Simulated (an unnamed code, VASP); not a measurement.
## One calculation of MoS2, two programs

Contents of INCAR:

```
SYSTEM = MoS2
PREC     = Accurate       ! precision mode
ENCUT    = 400            ! plane-wave cutoff, eV
EDIFF    = 1E-6           ! SCF threshold, eV
ISMEAR   = 0              ! smearing method
SIGMA    = 0.04           ! smearing width, eV
LREAL    = .FALSE.        ! projectors in reciprocal space
LASPH    = .TRUE.         ! aspherical terms in the spheres
NELM     = 120            ! most SCF steps
ALGO     = Normal         ! electronic algorithm
ISIF     = 2              ! what is computed and relaxed
LWAVE    = .FALSE.        ! write WAVECAR
LCHARG   = .TRUE.         ! write CHGCAR
LDIPOL   = .TRUE.       
IDIPOL   = 3            
DIPOL    = 0.5 0.5 0.641
GGA      = PS             ! functional
IVDW     = 12             ! dispersion correction
LELF     = .TRUE.         ! ELF
LVHAR    = .TRUE.       
LVACPOTAV= .TRUE.       
NBANDS   = 20             ! bands
GGA_COMPAT= .FALSE.      
NELMDL   = -8
```

KPOINTS

```
regular mesh
0
G
  12 12 1
  0 0 0
```

POSCAR

```
MoS2
1.0
    3.1167675956      0.0000000000      0.0000000000
   -1.5583837978      2.6991999155      0.0000000000
    0.0000000000      0.0000000000     25.0818443096
S Mo
2 1
Direct
    0.6666666667      0.3333333333      0.5779655877
    0.6666666667      0.3333333333      0.7034850475
    0.3333333333      0.6666666667      0.6411235450
```

Input for the unnamed code:

```yaml
crystal:
  lattice:
    - [3.1167675956, 0.0, 0.0]
    - [-1.5583837978, 2.6991999155, 0.0]
    - [0.0, 0.0, 25.0818443096]
  atoms:
    - { symbol: S, position: [0.6666666667, 0.3333333333, 0.5779655877] }
    - { symbol: Mo, position: [0.3333333333, 0.6666666667, 0.641123545] }
    - { symbol: S, position: [0.6666666667, 0.3333333333, 0.7034850475] }
basis:
  ecutwfc: 420
kpoints:
  mp_grid: { grid: [12, 12, 1] }
hamiltonian:
  xc: pbesol
  dispersion: d3bj
scf:
  occupations: { method: gaussian, width: 0.04 }
  n_extra_bands: 7
  max_iter: 160
output:
  forces: true
  eigenvalues: true
  write_density: true
  write_potential: true
  elf: true
  volumetric_format: npy
efield:
  axis: 3
  dipole_correction: true
```

Alike in both runs: task single point; functional PBEsol; dispersion D3(BJ); k mesh 12 × 12 × 1; occupations gaussian, width 0.04 eV; no spin polarisation.

|  | VASP | unnamed code |
| --- | --- | --- |
| version | VASP 6.6.1 | unnamed code |
| potentials or method | VASP PAW PBE potentials, release 64 (S, Mo_sv), cutoff 400 eV | scalar-relativistic, plane waves, PAW |
| valence electrons in the cell | 26 | 26 |

VASP gave:

* gap on the k mesh at the Fermi level (eV): 1.88
* least direct gap on the mesh (eV): 1.92
* rms of the force components (eV/Å): 0.156

Q: Estimate the unnamed code's values.

A: gap on the k mesh at the Fermi level (eV): 1.88; least direct gap on the mesh (eV): 1.91; rms of the force components (eV/Å): 0.158.

VASP's potentials were made for PBE, not for PBEsol.

Run times:

- unnamed code: 5.4 s of wall time on 2 threads of an Intel Xeon Platinum 8259CL (Skylake/Cascade Lake), started by `dft run input.yaml --threads 2 --pin off --max-ram 5120MiB --backend cpu --events-out ev --progress --plain --runs-dir out`.

Each time is that of a single run on a shared host, so it is rough. A run may also have computed things that aren't shown. The unnamed code was a development build. These times show the scale of the cost.
